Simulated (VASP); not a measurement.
A run of VASP 6.6.1:

INCAR

```
SYSTEM = YbN
  PREC = Accurate
  ENCUT = 520
  EDIFF = 1E-6
  ISMEAR = 0
  SIGMA = 0.05
  LREAL = .False.
  LASPH = .True.
  NELM = 150
  ALGO = Normal
  ISIF = 2
  LWAVE = .False.
  LCHARG = .False.
  ISPIN = 2
  MAGMOM = 0.65 0
  LORBIT = 11
  LMAXMIX = 6
  GGA = PS
  NBANDS = 26
```

Contents of KPOINTS:

```
regular mesh
0
Gamma
  12 12 10
  0 0 0
```

POSCAR

```
YbN
1.0
    3.2599928815      0.0000000000      0.0000000000
   -1.6299964407      2.8232366515      0.0000000000
    0.0000000000      0.0000000000      2.9656818206
Yb N
1 1
Direct
    0.0000000000      0.0000000000      0.0000000000
    0.6666666667      0.3333333333      0.5000000000
```

Potentials or basis: VASP PAW PBE potentials, release 64 (Yb, N).

Command:

```bash
$ cat potpaw_PBE.64/Yb/POTCAR potpaw_PBE.64/N/POTCAR > POTCAR
$ mpirun -np 1 vasp_std > vasp.out
```

Hardware: 1 thread of Intel(R) Xeon(R) Platinum 8375C CPU @ 2.90GHz (Ice Lake), on a shared host.

Q: How long does it take, and how much memory?

A: Wall time 2.5 min on 1 thread of Intel(R) Xeon(R) Platinum 8375C CPU @ 2.90GHz (Ice Lake), on a shared host, peak memory 0.26 GiB. Counts: scf iterations 24, k points 114.
